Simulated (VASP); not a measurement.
Write the native input for VASP 6.6.1 that does the following.

| Property | Result |
| --- | --- |
| Task | single point |
| Functional | PBEsol |
| Dispersion | D4 |
| Potentials or basis | VASP PAW PBE potentials, release 64 (Fe_sv, Pt_sv_GW) |
| Cutoff | 690 eV |
| k mesh | 14 × 14 × 6 |
| Occupations | fermi-dirac, width 0.1 eV |
| Spin | no spin polarisation |
| Dipole correction | no |
| Further INCAR settings | ALGO = Normal; EDIFF = 1e-06; NBANDS = 32 |

The structure of Fe2Pt lies in POSCAR:

```
Fe2Pt
1.0
    2.6175999200      0.0000000000      0.0000000000
   -1.3087999600      2.2669080200      0.0000000000
    0.0000000000      0.0000000000      6.2768510000
Fe Pt
2 1
Direct
    0.3333333333      0.6666666667      0.6445400000
    0.6666666667      0.3333333333      0.3554600000
    0.0000000000      0.0000000000      0.0000000000
```

The input as run:

INCAR

```
  ALGO = Normal
  EDIFF = 1E-6
  ENCUT = 690
  GGA = PS
  GGA_COMPAT = F
  ISIF = 2
  ISMEAR = -1
  IVDW = 13
  LASPH = T
  LCHARG = F
  LREAL = F
  LWAVE = F
  NBANDS = 32
  NELM = 120
  PREC = Accurate
  SIGMA = 0.1
```

KPOINTS

```
k-points
0
Gamma
  14 14 6
```

Potentials or basis: VASP PAW PBE potentials, release 64 (Fe_sv, Pt_sv_GW).

Run with:

```sh
$ cat potpaw_PBE.64/Fe_sv/POTCAR potpaw_PBE.64/Pt_sv_GW/POTCAR > POTCAR
$ mpirun -np 1 vasp_std > vasp.out
```

It gave:

The pressure is -15.6 GPa and the largest force is 0.104 eV/Å. The band gap on the k mesh is zero (bands 25 and 26 overlap by 1.43 eV) and the dispersion energy per atom is -0.284 eV.

Caveat: the cell stands under tension; the PAW data sets were made with another functional, which shifts forces and pressure a little; spin-orbit coupling is left out, which moves the levels of the heavy elements; the run has no spin polarisation.

Wall time 5.5 min on 1 thread of AMD EPYC 7R13 Processor (Zen 3), on a shared host, peak memory 0.31 GiB.
